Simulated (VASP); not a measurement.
Set up this calculation in VASP 6.6.1, as the native input.

| Item | Value |
| --- | --- |
| Task | single point |
| Functional | LDA |
| Potentials or basis | VASP PAW LDA potentials, release 64 (Al, Cu) |
| Cutoff | 520 eV |
| k mesh | 6 × 6 × 2 |
| Occupations | fermi-dirac, width 0.1 eV |
| Spin | no spin polarisation |
| Dipole correction | no |
| Further INCAR settings | ALGO = Normal; EDIFF = 1e-06; NBANDS = 18 |

The structure of Al3Cu lies in POSCAR:

```
Al3Cu
1.0
    2.8297700000     -0.0172600000     -0.0083500000
   -0.0172600000      2.8114300000     -0.0392100000
   -0.0225700000     -0.1060300000      7.4778700000
Al Cu
3 1
Direct
    0.9728900000      0.0030600000      0.4956600000
    0.4481455652      0.4811950411      0.2103535028
    0.4852600000      0.4662400000      0.7828800000
    0.9996200000      0.9721600000      0.9988500000
```

These files were run (other wordings do the same):

INCAR

```
SYSTEM = Al3Cu
PREC     = Accurate       ! precision mode
ENCUT    = 520            ! plane-wave cutoff, eV
EDIFF    = 1E-6           ! SCF threshold, eV
ISMEAR   = -1             ! smearing method
SIGMA    = 0.1            ! smearing width, eV
LREAL    = .FALSE.        ! projectors in reciprocal space
LASPH    = .TRUE.         ! aspherical terms in the spheres
NELM     = 60             ! most SCF steps
ALGO     = Normal         ! electronic algorithm
ISIF     = 2              ! what is computed and relaxed
LWAVE    = .FALSE.        ! write WAVECAR
LCHARG   = .FALSE.        ! write CHGCAR
NBANDS   = 18             ! bands
```

KPOINTS

```
regular mesh
0
G
  6 6 2
  0 0 0
```

Potentials or basis: VASP PAW LDA potentials, release 64 (Al, Cu).

Command:

```console
$ cat potpaw_LDA.64/Al/POTCAR potpaw_LDA.64/Cu/POTCAR > POTCAR
$ mpirun -np 1 vasp_std > vasp.out
```

Results of the run:

- Pressure: -3.0 GPa
- Largest force: 0.600 eV/Å
- Band gap on the k mesh: zero (band 10 reaches 12.72 eV, above the bottom of band 11 at 5.92 eV)

Caveat: the k points lie up to 0.42 Å⁻¹ apart.

Wall time 75 s on 1 thread of AMD EPYC 7R13, on a shared host, peak memory 0.15 GiB.
